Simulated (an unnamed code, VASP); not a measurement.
## Ir: VASP and the unnamed code over several settings

```xyz
1
Lattice="0.0000 1.9156 1.9156 1.9156 0.0000 1.9156 1.9156 1.9156 0.0000" Properties=species:S:1:pos:R:3 pbc="T T T"
Ir    0.0000    0.0000    0.0000
```

Single points on this cell with VASP 6.6.1 and the unnamed code. Each row is one pair of runs. Alike in all rows: smearing: fermi-dirac, width 0.05 eV; VASP's potentials, cutoff: VASP PAW PBE potentials, release 64 (Ir), 520 eV.

```csv
level,spin,k mesh,"unnamed code's potentials, cutoff","gap on the k mesh at the Fermi level (eV), VASP","gap on the k mesh at the Fermi level (eV), the unnamed code","pressure (GPa), VASP","pressure (GPa), the unnamed code"
B3LYP,off,6 × 6 × 6,"unnamed-code PAW, 420 eV",none,none,21.0,16.9
HSE06,off,8 × 8 × 8,"unnamed-code PAW, 420 eV",none,none,1.9,-0.7
PBE0,off,8 × 8 × 8,"unnamed-code PAW, 420 eV",none,none,2.2,-0.2
PBE0,"non-collinear, zero start, SOC",5 × 5 × 5,"unnamed-code PAW, 420 eV",-,-,7.7,4.7
r2SCAN50,off,6 × 6 × 6,"unnamed-code PAW, 500 eV",none,none,-13.3,-17.0
PBEsol-based global hybrid,off,6 × 6 × 6,"unnamed-code PAW, 420 eV",none,none,-7.0,-9.6
HSE06,"non-collinear, zero start, SOC",5 × 5 × 5,"unnamed-code PAW, 420 eV",-,-,8.4,4.8
```

Pressure (GPa): the two programs differ by at most 4.2.

VASP's potentials hold 9 valence electrons a cell and the unnamed code's 17, so a difference there can come from the potentials and not from the codes.

A gap of «none» marks a metal or a gap that the smearing closes.

In some rows the two programs ended in different magnetic states.

The k mesh is coarse in some rows, so the values compare programs but aren't converged.

Wall times: B3LYP single point in the unnamed code, 4.9 s on 2 threads. Between them, the runs used 1 to 2 threads of various AMD EPYC, Arm Neoverse and Intel Xeon processors, plus one NVIDIA H100 GPU for 2 of the runs. The times give a sense of scale, and aren't a controlled comparison. The hosts were shared with other jobs. The unnamed code was a development build.
